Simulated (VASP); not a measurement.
# Si2Mo (P6_222) in VASP: relaxation of cell and atoms with LDA

Aim: the relaxation of cell and atoms of Si2Mo with LDA.

Everything below comes from runs of VASP 6.6.1. Logs are shortened: lines on timing, memory, paths and dates and some standing lists are left out, and cuts for length are marked.

### Step 1. The cell of the first run

The structure is hexagonal, space group P6_222 (No. 180). The conventional cell has a = 4.551 Å, b = 4.551 Å, c = 6.531 Å, α = 90.00°, β = 90.00°, γ = 120.00°. Within 3.3 Å of Si (site symmetry 2) lie 9 Si at 2.53 to 3.17 Å and 5 Mo at 2.55 to 2.65 Å. Within 3.4 Å of Mo (site symmetry 222) lie 10 Si at 2.55 to 2.65 Å and 4 Mo at 3.15 Å.

### Step 2. Relaxation of cell and atoms, LDA

Input file INCAR:

```
SYSTEM = Si2Mo
PREC = Accurate
ENCUT = 600
EDIFF = 1E-6
ISMEAR = 0
SIGMA = 0.01
LREAL = .False.
LASPH = .True.
NELM = 100
ALGO = Normal
ISIF = 3
LWAVE = .False.
LCHARG = .False.
GGA = CA
IBRION = 2
NSW = 100
EDIFFG = -0.005
```

Input file KPOINTS:

```
regular mesh
0
Gamma
  9 9 6
  0 0 0
```

Input file POSCAR:

```
Si2Mo
1.0
    4.5505415691      0.0000000000      0.0000000000
   -2.2752707846      3.9408845998      0.0000000000
    0.0000000000      0.0000000000      6.5313770043
Si Mo
6 3
Direct
    0.1642264869      0.8357735131      0.8333333333
    0.3284529739      0.1642264869      0.1666666667
    0.8357735131      0.6715470261      0.5000000000
    0.8357735131      0.1642264869      0.8333333333
    0.6715470261      0.8357735131      0.1666666667
    0.1642264869      0.3284529739      0.5000000000
    0.5000000000      0.0000000000      0.5000000000
    0.0000000000      0.5000000000      0.1666666667
    0.5000000000      0.5000000000      0.8333333333
```

Potentials or basis: VASP PAW LDA potentials, release 64 (Si, Mo_sv).

Command:

```bash
> cat potpaw_LDA.64/Si/POTCAR potpaw_LDA.64/Mo_sv/POTCAR > POTCAR
> mpirun -np 1 vasp_std > vasp.out
```

OUTCAR:

```text
SYSTEM = Si2Mo
   PREC = Accurate
   ENCUT = 600
   EDIFF = 1E-6
   ISMEAR = 0
   LREAL = .False.
   LASPH = .True.
   NELM = 100
   ISIF = 3
   GGA = CA
   IBRION = 2
   NSW = 100
   EDIFFG = -0.005

 ion  position               nearest neighbor table
   1  0.164  0.836  0.833-   3 2.53   2 2.53   7 2.55   8 2.55   4 2.59   9 2.62   9 2.62   9 2.65
                             4 2.65   4 2.65   6 3.13   5 3.13
   2  0.328  0.164  0.167-   6 2.53   1 2.53   7 2.55   9 2.55   5 2.59   8 2.62   8 2.62   8 2.65
                             5 2.65   5 2.65   3 3.13   4 3.13
   3  0.836  0.672  0.500-   1 2.53   5 2.53   8 2.55   9 2.55   6 2.59   7 2.62   7 2.62   7 2.65
                             6 2.65   6 2.65   2 3.13   4 3.13
   4  0.836  0.164  0.833-   6 2.53   5 2.53   7 2.55   8 2.55   1 2.59   9 2.62   9 2.62   9 2.65
                             1 2.65   1 2.65   3 3.13   2 3.13
   5  0.672  0.836  0.167-   3 2.53   4 2.53   7 2.55   9 2.55   2 2.59   8 2.62   8 2.62   8 2.65
                             2 2.65   2 2.65   6 3.13   1 3.13
   6  0.164  0.328  0.500-   4 2.53   2 2.53   8 2.55   9 2.55   3 2.59   7 2.62   7 2.62   7 2.65
                             3 2.65   3 2.65   5 3.13   1 3.13
   7  0.500  0.000  0.500-   2 2.55   5 2.55   4 2.55   1 2.55   6 2.62   3 2.62   6 2.62   3 2.62
                             6 2.65   3 2.65   8 3.15   8 3.15   9 3.15   9 3.15
   8  0.000  0.500  0.167-   3 2.55   6 2.55   4 2.55   1 2.55   2 2.62   5 2.62   2 2.62   5 2.62
                             5 2.65   2 2.65   7 3.15   7 3.15   9 3.15   9 3.15
   9  0.500  0.500  0.833-   3 2.55   6 2.55   5 2.55   2 2.55   1 2.62   4 2.62   1 2.62   4 2.62
                             1 2.65   4 2.65   7 3.15   7 3.15   8 3.15   8 3.15

  LATTYP: Found a hexagonal cell.
 ALAT       =     4.5505415691
 C/A-ratio  =     1.4352966356

  Lattice vectors:

 A1 = (   4.5505415691,   0.0000000000,   0.0000000000)
 A2 = (  -2.2752707846,   3.9408845998,   0.0000000000)
 A3 = (   0.0000000000,   0.0000000000,   6.5313770043)

Analysis of symmetry for initial positions (statically):
=====================================================================
 Subroutine PRICEL returns:
 Original cell was already a primitive cell.

 Routine SETGRP: Setting up the symmetry group for a
 hexagonal supercell.

 Subroutine GETGRP returns: Found 12 space group operations
 (whereof  4 operations were pure point group operations)
 out of a pool of 24 trial point group operations.

The static configuration has the point symmetry D_2 .
 The point group associated with its full space group is D_6 .

Analysis of symmetry for dynamics (positions and initial velocities):
=====================================================================
 Subroutine PRICEL returns:
 Original cell was already a primitive cell.

 Routine SETGRP: Setting up the symmetry group for a
 hexagonal supercell.

 Subroutine GETGRP returns: Found 12 space group operations
 (whereof  4 operations were pure point group operations)
 out of a pool of 24 trial point group operations.

The dynamic configuration has the point symmetry D_2 .
 The point group associated with its full space group is D_6 .

 Subroutine INISYM returns: Found 12 space group operations
 (whereof  4 operations are pure point group operations),
 and found     1 'primitive' translations

----------------------------------------------------------------------------------------

                                     Primitive cell

  volume of cell :     117.1282

  direct lattice vectors                    reciprocal lattice vectors
     4.550541569  0.000000000  0.000000000     0.219754063  0.126875068  0.000000000
    -2.275270785  3.940884600  0.000000000     0.000000000  0.253750135  0.000000000
     0.000000000  0.000000000  6.531377004     0.000000000  0.000000000  0.153107071

  length of vectors
     4.550541569  4.550541569  6.531377004     0.253750135  0.253750135  0.153107071

  position of ions in fractional coordinates (direct lattice)
     0.164226487  0.835773513  0.833333333
     0.328452974  0.164226487  0.166666667
     0.835773513  0.671547026  0.500000000
     0.835773513  0.164226487  0.833333333
     0.671547026  0.835773513  0.166666667
     0.164226487  0.328452974  0.500000000
     0.500000000  0.000000000  0.500000000
     0.000000000  0.500000000  0.166666667
     0.500000000  0.500000000  0.833333333

  ion indices of the primitive-cell ions
   primitive index   ion index
                 1           1
                 2           2
                 3           3
                 4           4
                 5           5
                 6           6
                 7           7
                 8           8
                 9           9

----------------------------------------------------------------------------------------

 KPOINTS: regular mesh

Automatic generation of k-mesh.
 Grid dimensions read from file:
 generate k-points for:    9    9    6

 Generating k-lattice:

  Cartesian coordinates                     Fractional coordinates (reciprocal lattice)
     0.024417118  0.014097230  0.000000000     0.111111111  0.000000000  0.000000000
     0.000000000  0.028194459  0.000000000     0.000000000  0.111111111  0.000000000
     0.000000000  0.000000000  0.025517845     0.000000000  0.000000000  0.166666667

  Length of vectors
     0.028194459  0.028194459  0.025517845

  Shift w.r.t. Gamma in fractional coordinates (k-lattice)
     0.000000000  0.000000000  0.000000000

 Subroutine IBZKPT returns following result:
 ===========================================

 Found     48 irreducible k-points:

 Following reciprocal coordinates:
            Coordinates               Weight
  0.000000  0.000000  0.000000      1.000000
  0.111111  0.000000  0.000000      6.000000
  0.222222  0.000000  0.000000      6.000000
  0.333333  0.000000  0.000000      6.000000
  0.444444  0.000000  0.000000      6.000000
  0.111111  0.111111  0.000000      6.000000
[... 16 lines left out ...]
  0.333333  0.222222  0.166667     24.000000
  0.333333  0.333333  0.166667      4.000000
 [... further k-points ...]
   k-points           NKPTS =     48   k-points in BZ     NKDIM =     48   number of bands    NBANDS=     39
   number of dos      NEDOS =    301   number of ions     NIONS =      9
   total plane-waves  NPLWV =  69984
   dimension x,y,z NGX =    36 NGY =   36 NGZ =   54
   dimension x,y,z NGXF=    72 NGYF=   72 NGZF=  108
   ions per type =               6   3
   NGX,Y,Z   is equivalent  to a cutoff of  13.15, 13.15, 13.74 a.u.
   NGXF,Y,Z  is equivalent  to a cutoff of  26.30, 26.30, 27.49 a.u.
 SYSTEM =  Si2Mo
   PREC   = accura    normal or accurate (medium, high low for compatibility)
   ISTART =      0    job   : 0-new  1-cont  2-samecut
   ICHARG =      2    charge: 1-file 2-atom 10-const
   ISPIN  =      1    spin polarized calculation?
   LNONCOLLINEAR =      F non collinear calculations
   LSORBIT =      F    spin-orbit coupling
   LASPH  =      T    aspherical Exc in radial PAW
   ENCUT  =  600.0 eV  44.10 Ry    6.64 a.u.   9.09  9.09 13.04*2*pi/ulx,y,z
   NELM   =    100;   NELMIN=  2; NELMDL= -5     # of ELM steps
   EDIFF  = 0.1E-05   stopping-criterion for ELM
   LREAL  =      F    real-space projection
   EDIFFG = -.5E-02   stopping-criterion for IOM
   NSW    =    100    number of steps for IOM
   IBRION =      2    ionic relax: 0-MD 1-quasi-New 2-CG
   NFREE  =      1    steps in history (QN), initial steepest desc. (CG)
   ISIF   =      3    stress and relaxation
   ISYM   =      2    0-nonsym 1-usesym 2-fastsym
   POTIM  = 0.5000    time-step for ionic-motion
   TEBEG  =    0.0;   TEEND  =   0.0 temperature during run
   PSTRESS=    0.0 pullay stress
   NELECT =      66.0000    total number of electrons
   NUPDOWN=      -1.0000    fix difference up-down
   EMIN   =  10.00;   EMAX   =-10.00  energy-range for DOS
   EFERMI =   0.00;   METHOD = LEGACY
   ISMEAR =     0;   SIGMA  =   0.01  broadening in eV -4-tet -1-fermi 0-gaus
   EFERMI_NEDOS =   21; number of points for ismear=-14 and -15
   IALGO  =     38    algorithm
   IMIX   =      4    mixing-type and parameters
     AMIX     =   0.40;   BMIX     =  1.00
     AMIX_MAG =   1.60;   BMIX_MAG =  1.00
  volume/ion in A,a.u.               =      13.01        87.82
  Fermi-wavevector in a.u.,A,eV,Ry     =   1.352183  2.555256 24.876894  1.828400
  Thomas-Fermi vector in A             =   2.479543
   LORBIT       =      0    0 simple, 1 ext, 2 COOP (PROOUT), +10 PAW based schemes
   GGA     = CA    functional components
   LHFCALC =     F    Hartree Fock is set to
   AEXX    =    0.0000 exact exchange contribution
   IVDW    =     0    specifies the selected vdW correction
   LEPSILON=     F    determine dielectric tensor
   LRPA    =     F    only Hartree local field effects (RPA)
 conjugate gradient relaxation of ions
 non-spin polarized calculation
 Gauss-broadening in eV      SIGMA  =   0.01
  energy-cutoff  :      600.00
  volume of cell :      117.13
 maximum number of plane-waves:      3933
   NGX = 19   NGY = 19   NGZ = 27

--------------------------------------- Ionic step        1  -------------------------------------------

 number of electron      65.9999988 magnetization

 Free energy of the ion-electron system (eV)
  ---------------------------------------------------
  ext. energy  EPLUGINS =         0.00000000
  ---------------------------------------------------
  free energy    TOTEN  =       -77.21171948 eV

  energy without entropy =      -77.21171948  energy(sigma->0) =      -77.21171948

------------------------ aborting loop because EDIFF is reached ----------------------------------------

  FORCE on cell =-STRESS in cart. coord.  units (eV):
  Direction    XX          YY          ZZ          XY          YZ          ZX
  --------------------------------------------------------------------------------------
  -------------------------------------------------------------------------------------
  Total        0.4541480      0.4541480      0.4840740     -0.0000000     -0.0000000      0.0000000
  in kB        6.2122140      6.2122140      6.6215665     -0.0000000     -0.0000000      0.0000000
  external PRESSURE =       6.3486648 kB  Pullay stress =       0.0000000 kB
[... 71 lines left out ...]
  energy  without entropy=      -77.2105409359  energy(sigma->0) =      -77.21054094

--------------------------------------- Ionic step        3  -------------------------------------------

 number of electron      65.9999988 magnetization

 Free energy of the ion-electron system (eV)
  ---------------------------------------------------
  ext. energy  EPLUGINS =         0.00000000
  ---------------------------------------------------
  free energy    TOTEN  =       -77.21237117 eV

  energy without entropy =      -77.21237117  energy(sigma->0) =      -77.21237117

 E-fermi :  13.2129     XC(G=0): -12.6792

 val. band max:       13.1066375698   @ k =   0.4444   0.0000   0.5000
 cond. band min:      13.2551624869   @ k =   0.4444   0.0000   0.0000
 fundamental gap:      0.1485249171
 Fermi energy:        13.2129132791

 k-point     1 :       0.0000    0.0000    0.0000
  band No.  band energies     occupation
      1     -47.6212      2.00000
      2     -47.5868      2.00000
      3     -47.5868      2.00000
      4     -22.0746      2.00000
      5     -22.0714      2.00000
      6     -22.0714      2.00000
[... 997 lines left out ...]
     38      15.0515      0.00000
     39      15.0526      0.00000

 [... further k-points ...]

------------------------ aborting loop because EDIFF is reached ----------------------------------------

  FORCE on cell =-STRESS in cart. coord.  units (eV):
  Direction    XX          YY          ZZ          XY          YZ          ZX
  --------------------------------------------------------------------------------------
  -------------------------------------------------------------------------------------
  Total        0.0043295      0.0043295     -0.0212000     -0.0000000     -0.0000000      0.0000000
  in kB        0.0590584      0.0590584     -0.2891878     -0.0000000     -0.0000000      0.0000000
  external PRESSURE =      -0.0570237 kB  Pullay stress =       0.0000000 kB
[... 24 lines left out ...]
  FREE ENERGIE OF THE ION-ELECTRON SYSTEM (eV)
  ---------------------------------------------------
  free  energy   TOTEN  =       -77.2123711745 eV

  energy  without entropy=      -77.2123711745  energy(sigma->0) =      -77.21237117

 reached required accuracy - stopping structural energy minimisation
```

Wall time 4.3 min (1 thread of Intel Xeon 6975P-C (Granite Rapids), shared host); peak memory 0.35 GiB.

What came out:

```
Free energy                           : -77.2124 eV
Relaxed volume                        : 13.05 Å³/atom
Relaxed cell                          : a = 4.555 Å, b = 4.555 Å, c = 6.538 Å, α = 90.00°, β = 90.00°, γ = 120.00°
Space group after relaxing (to 0.1 Å) : P6_222 (No. 180)
Energy gained by relaxing             : 0.1 meV/atom
Ionic steps                           : 3
Pressure after relaxing               : 0.0 GPa
Band gap on the k mesh                : 0.15 eV (least direct gap 0.58 eV)
```

Forces in eV/Å, atoms in the order of the input:
```
Si  -0.003  0.001  0.000
Si  -0.003 -0.001  0.000
Si   0.000  0.003  0.000
Si   0.003 -0.001  0.000
Si   0.003  0.001  0.000
Si   0.000 -0.003  0.000
Mo   0.000  0.000  0.000
Mo   0.000  0.000  0.000
Mo   0.000  0.000  0.000
```

Step by step:
```tsv
step	energy change (eV)	largest force (eV/Å)	pressure (GPa)	volume (Å³)
1	0.0000	0.0062	0.63	117.13
2	0.0012	0.0027	-1.05	118.00
3	-0.0007	0.0029	-0.01	117.45
```

Final structure:
```
CELL_PARAMETERS angstrom
4.55466 0.00000 0.00000
-2.27733 3.94445 0.00000
0.00000 0.00000 6.53768
ATOMIC_POSITIONS crystal
Si 0.16421 0.83579 0.83333
Si 0.32842 0.16421 0.16667
Si 0.83579 0.67158 0.50000
Si 0.83579 0.16421 0.83333
Si 0.67158 0.83579 0.16667
Si 0.16421 0.32842 0.50000
Mo 0.50000 0.00000 0.50000
Mo 0.00000 0.50000 0.16667
Mo 0.50000 0.50000 0.83333
```

Levels at points of the mesh, in eV from the valence-band top:
```
           k point  band 29  band 30  band 31  band 32  band 33  band 34  band 35  band 36  band 37  band 38
(0.00, 0.00, 0.00)    -3.00    -3.00    -2.70    -2.04    -0.80     2.07     2.46     2.46     2.59     2.61
(0.00, 0.00, 0.50)    -2.27    -2.27    -1.99    -0.71    -0.71     1.95     2.39     2.39     2.39     2.67
```
